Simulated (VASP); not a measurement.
Input of a VASP 6.6.1 run:

File INCAR:

```
ALGO     = Normal         # electronic algorithm
EDIFF    = 1E-8           # SCF threshold, eV
ENCUT    = 400            # plane-wave cutoff, eV
GGA      = PS             # functional
GGA_COMPAT= False        
ISIF     = 2              # what is computed and relaxed
ISMEAR   = -1             # smearing method
LASPH    = True           # aspherical terms in the spheres
LCHARG   = False          # write CHGCAR
LEFG     = True         
LREAL    = False          # projectors in reciprocal space
LWAVE    = False          # write WAVECAR
NBANDS   = 8              # bands
NELM     = 120            # most SCF steps
PREC     = Accurate       # precision mode
SIGMA    = 0.03           # smearing width, eV
```

Contents of KPOINTS:

```
k-points
0
Gamma
  14 14 14
```

The input POSCAR:

```
Si
1.0
    2.5323493578      0.0000000000      0.0000000000
    0.0000000000      2.5323493578      0.0000000000
    0.0000000000      0.0000000000      2.5323493578
Si
1
Direct
    0.0000000000      0.0000000000      0.0000000000
```

Potentials or basis: VASP PAW PBE potentials, release 64 (Si).

Launch:

```console
$ cat potpaw_PBE.64/Si/POTCAR > POTCAR
$ mpirun -np 1 vasp_std > vasp.out
```

(1) Predict the band gap on the k mesh.

(2) Estimate the pressure.

## Answers

(1) zero (bands 2 and 3 overlap by 10.32 eV).

(2) -2.2 GPa.

Caveat: the PAW data sets were made with another functional, which shifts forces and pressure a little.

Timing: the VASP run behind this took 9.3 s on one MPI rank of Intel Xeon 6975P-C (Granite Rapids). The host was shared with other jobs, which can slow a run.
